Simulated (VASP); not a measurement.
# MoS2 (P-3m1) in VASP: notebook, part 2 of 2

VASP 6.6.1.

## Step 5: Single point, PBE+D3(BJ)

This run uses another cell than the first one, of 16.93 Å³/atom.

File INCAR:

```
SYSTEM = MoS2
PREC = Accurate ; ENCUT = 520
EDIFF = 1E-6 ; ISMEAR = 0
SIGMA = 0.05 ; LREAL = .FALSE.
LASPH = .TRUE. ; NELM = 60
ALGO = Normal ; ISIF = 2
LWAVE = .FALSE. ; LCHARG = .FALSE.
GGA = PE ; IVDW = 12
NBANDS = 35
```

File KPOINTS:

```
regular mesh
0
G
  12 12 4
  0 0 0
```

File POSCAR:

```
MoS2
1.0
    3.0864000000      0.0000000000      0.0000000000
   -1.5432000000      2.6729008062      0.0000000000
    0.0000000000      0.0000000000     12.3135000000
Mo S
2 4
Direct
    0.6666666667      0.3333333333      0.2501439769
    0.3333333333      0.6666666667      0.7498560231
    0.3333333333      0.6666666667      0.3795985159
    0.6666666667      0.3333333333      0.8793132861
    0.3333333333      0.6666666667      0.1206867139
    0.6666666667      0.3333333333      0.6204014841
```

Potentials or basis: VASP PAW PBE potentials, release 64 (Mo_sv, S).

Command:

```console
> cat potpaw_PBE.64/Mo_sv/POTCAR potpaw_PBE.64/S/POTCAR > POTCAR
> mpirun -np 1 vasp_std > vasp.out
```

OUTCAR:

```text
SYSTEM = MoS2
   PREC = Accurate
   ENCUT = 520
   EDIFF = 1E-6
   ISMEAR = 0
   LREAL = .FALSE.
   LASPH = .TRUE.
   NELM = 60
   ISIF = 2
   GGA = PE
   IVDW = 12
 IVDW          = 12

 ion  position               nearest neighbor table
   1  0.667  0.333  0.250-   3 2.39   3 2.39   3 2.39   5 2.39   5 2.39   5 2.39
   2  0.333  0.667  0.750-   6 2.39   6 2.39   6 2.39   4 2.39   4 2.39   4 2.39
   3  0.333  0.667  0.380-   1 2.39   1 2.39   1 2.39
   4  0.667  0.333  0.879-   2 2.39   2 2.39   2 2.39
   5  0.333  0.667  0.121-   1 2.39   1 2.39   1 2.39
   6  0.667  0.333  0.620-   2 2.39   2 2.39   2 2.39
[... 1124 lines left out ...]
  -------------------------------------------------------------------------------------
  Total       3.45188     3.45188    -1.10007     0.00000    -0.00000     0.00000
  in kB      54.44393    54.44393   -17.35066     0.00000    -0.00000     0.00000
  external pressure =       30.51 kB  Pullay stress =        0.00 kB

 VOLUME and BASIS-vectors are now :
 -----------------------------------------------------------------------------
  energy-cutoff  :      520.00
  volume of cell :      101.58
      direct lattice vectors                 reciprocal lattice vectors
     3.086400000  0.000000000  0.000000000     0.324002074  0.187062684  0.000000000
    -1.543200000  2.672900806  0.000000000     0.000000000  0.374125369  0.000000000
     0.000000000  0.000000000 12.313500000     0.000000000  0.000000000  0.081211678

 POSITION                                       TOTAL-FORCE (eV/Angst)
 -----------------------------------------------------------------------------------
      1.54320      0.89097      3.08015         0.000000     -0.000000     -0.001105
     -0.00000      1.78193      9.23335        -0.000000      0.000000      0.001105
     -0.00000      1.78193      4.67419         0.000000     -0.000000     -0.105947
      1.54320      0.89097     10.82742        -0.000000      0.000000     -0.103777
     -0.00000      1.78193      1.48608         0.000000      0.000000      0.103777
      1.54320      0.89097      7.63931         0.000000      0.000000      0.105947
 -----------------------------------------------------------------------------------
    total drift:                               -0.000000      0.000000      0.000000

  FREE ENERGIE OF THE ION-ELECTRON SYSTEM (eV)
  ---------------------------------------------------
  free  energy   TOTEN  =       -46.0910072817 eV

  energy  without entropy=      -46.0910072817  energy(sigma->0) =      -46.09100728
```

OSZICAR:

```text
N       E                     dE             d eps       ncg     rms          rms(c)
DAV:   1     0.449125633970E+03    0.44913E+03   -0.29442E+04  5246   0.142E+03
DAV:   2    -0.231153872686E+02   -0.47224E+03   -0.45697E+03  5751   0.372E+02
DAV:   3    -0.456709593168E+02   -0.22556E+02   -0.22105E+02  5844   0.747E+01
DAV:   4    -0.461242280611E+02   -0.45327E+00   -0.45206E+00  5728   0.107E+01
DAV:   5    -0.461323024984E+02   -0.80744E-02   -0.80732E-02  5742   0.144E+00    0.364E+01
DAV:   6    -0.441255634465E+02    0.20067E+01   -0.10829E+01  5269   0.214E+01    0.130E+01
DAV:   7    -0.438279840674E+02    0.29758E+00   -0.60894E+00  5200   0.144E+01    0.862E+00
DAV:   8    -0.434034587100E+02    0.42453E+00   -0.99119E-01  5214   0.673E+00    0.323E+00
DAV:   9    -0.434169539974E+02   -0.13495E-01   -0.11718E-01  5583   0.171E+00    0.152E+00
DAV:  10    -0.434060905892E+02    0.10863E-01   -0.42034E-02  5302   0.136E+00    0.363E-01
DAV:  11    -0.434062463427E+02   -0.15575E-03   -0.23587E-03  5271   0.264E-01    0.174E-01
DAV:  12    -0.434061135980E+02    0.13274E-03   -0.26871E-04  5456   0.907E-02    0.115E-01
DAV:  13    -0.434061102082E+02    0.33898E-05   -0.18442E-04  5450   0.682E-02    0.901E-03
DAV:  14    -0.434061118198E+02   -0.16116E-05   -0.11705E-05  4688   0.181E-02    0.186E-02
DAV:  15    -0.434061124869E+02   -0.66709E-06   -0.19607E-06  4493   0.711E-03
   1 F= -.46091007E+02 E0= -.46091007E+02  d E =-.215651E-23
```

stdout:

```text
POSCAR found type information on POSCAR MoS
 POSCAR found :  2 types and       6 ions
 scaLAPACK will be used
 LDA part: xc-table for (Slater+PW92), standard interpolation
 POSCAR, INCAR and KPOINTS ok, starting setup
 FFT: planning ... GRIDC
 FFT: planning ... GRID_SOFT
 FFT: planning ... GRID
 WAVECAR not read
 entering main loop
```

Run time: 2.1 min. Hardware: 1 thread of Intel Xeon 8481C, shared host; peak memory 0.36 GiB.

Results:

```
Free energy                : -46.0910 eV
Pressure                   : 3.1 GPa
Largest force              : 0.106 eV/Å
Band gap on the k mesh     : 0.93 eV (least direct gap 1.96 eV)
Dispersion energy per atom : -0.447 eV
```

Forces in eV/Å, atoms in the order of the input:
```
Mo   0.000  0.000 -0.001
Mo   0.000  0.000  0.001
S    0.000  0.000 -0.106
S    0.000  0.000 -0.104
S    0.000  0.000  0.104
S    0.000  0.000  0.106
```

Caveat: the stress differs along the axes, from -2 to 5 GPa. A k mesh can miss the band edges.

## Step 6: Single point, PBE+D3(BJ)

This run uses another cell than the first one, of 16.97 Å³/atom.

File INCAR:

```
SYSTEM = MoS2
PREC     = Accurate       ! precision mode
ENCUT    = 520            ! plane-wave cutoff, eV
EDIFF    = 1E-7           ! SCF threshold, eV
ISMEAR   = 0              ! smearing method
SIGMA    = 0.05           ! smearing width, eV
LREAL    = .False.        ! projectors in reciprocal space
LASPH    = .True.         ! aspherical terms in the spheres
NELM     = 80             ! most SCF steps
ALGO     = Normal         ! electronic algorithm
ISIF     = 2              ! what is computed and relaxed
LWAVE    = .False.        ! write WAVECAR
LCHARG   = .True.         ! write CHGCAR
GGA      = PE             ! functional
IVDW     = 12             ! dispersion correction
LELF     = .True.         ! ELF
LVHAR    = .True.       
NBANDS   = 35             ! bands
```

File KPOINTS:

```
regular mesh
0
Gamma
  12 12 4
  0 0 0
```

POSCAR: that of step 5 with these lines changed.

```diff
@@ -2,5 +2,5 @@
 1.0
-    3.0864000000      0.0000000000      0.0000000000
-   -1.5432000000      2.6729008062      0.0000000000
-    0.0000000000      0.0000000000     12.3135000000
+    3.1179000000      0.0000000000      0.0000000000
+   -1.5589500000      2.7001806064      0.0000000000
+    0.0000000000      0.0000000000     12.0957854159
 Mo S
```

Potentials or basis: VASP PAW PBE potentials, release 64 (Mo_sv, S).

Command:

```console
> cat potpaw_PBE.64/Mo_sv/POTCAR potpaw_PBE.64/S/POTCAR > POTCAR
> mpirun -np 1 vasp_std > vasp.out
```

Wall time 2.7 min (1 thread of Intel Xeon 8481C, shared host); peak memory 0.35 GiB.

It converged, with:

```yaml
Free_energy: -46.1480 eV
Pressure: 3.0 GPa
Largest_force: 0.197 eV/Å
Band_gap_on_the_k_mesh: 0.82 eV (least direct gap 1.80 eV)
Dispersion_energy_per_atom: -0.446 eV
```

Forces on the atoms (eV/Å):
```
Mo   0.000  0.000 -0.001
Mo   0.000  0.000  0.001
S    0.000  0.000  0.194
S    0.000  0.000  0.197
S    0.000  0.000 -0.197
S    0.000  0.000 -0.194
```

Stress tensor (GPa, compression positive):
```
3.53 0.00 0.00
0.00 3.53 0.00
0.00 0.00 1.87
```

Levels at points of the mesh, in eV from the valence-band top:
```
           k point  band 22  band 23  band 24  band 25  band 26  band 27  band 28  band 29  band 30  band 31
(0.00, 0.00, 0.00)    -2.08    -2.08    -1.34    -1.15     0.00     2.22     2.22     2.25     2.25     2.36
(0.50, 0.00, 0.00)    -2.59    -1.68    -1.46    -1.43    -1.33     1.77     1.83     2.12     2.47     2.92
(0.00, 0.00, 0.50)    -2.11    -2.11    -2.11    -0.29    -0.28     2.22     2.22     2.22     2.22     2.48
(0.50, 0.00, 0.50)    -2.77    -1.56    -1.56    -1.39    -1.39     1.80     1.80     2.30     2.31     3.32
```

A k mesh can miss the band edges.

## Step 7: The runs side by side

| cell | gap on the mesh (eV) | pressure (GPa) | largest force (eV/Å) |
| --- | --- | --- | --- |
| a = 3.181, b = 3.181, c = 12.749 Å, angles 90.0, 90.0, 120.0°, 6 atoms | 0.99 | -10.1 | 1.52 |
| a = 3.023, b = 3.023, c = 12.749 Å, angles 90.0, 90.0, 120.0°, 6 atoms | 1.05 | 3.7 | 0.67 |
| a = 3.055, b = 3.055, c = 12.531 Å, angles 90.0, 90.0, 120.0°, 6 atoms | 1.05 | 3.3 | 0.40 |
| a = 3.086, b = 3.086, c = 12.313 Å, angles 90.0, 90.0, 120.0°, 6 atoms | 0.93 | 3.1 | 0.11 |
| a = 3.118, b = 3.118, c = 12.096 Å, angles 90.0, 90.0, 120.0°, 6 atoms | 0.82 | 3.0 | 0.20 |

Alike in all rows: task single point; level PBE+D3(BJ); potentials or basis VASP PAW PBE potentials, release 64 (Mo_sv, S); no spin polarisation; k mesh 12 × 12 × 4; cutoff (eV) 520; smearing gaussian 0.05 eV.

Caveats: the stress differs along the axes, from -16 to -7 GPa (at least some runs); forces of over 1 eV/Å act on the atoms, so gaps and moduli don't describe the material at rest (at least some runs); the stress differs along the axes, from -9 to 10 GPa (at least some runs); the stress differs along the axes, from -5 to 8 GPa (at least some runs); the stress differs along the axes, from -2 to 5 GPa (at least some runs).

Total energies depend on the potentials used, so only differences within one code and one set of settings carry meaning.
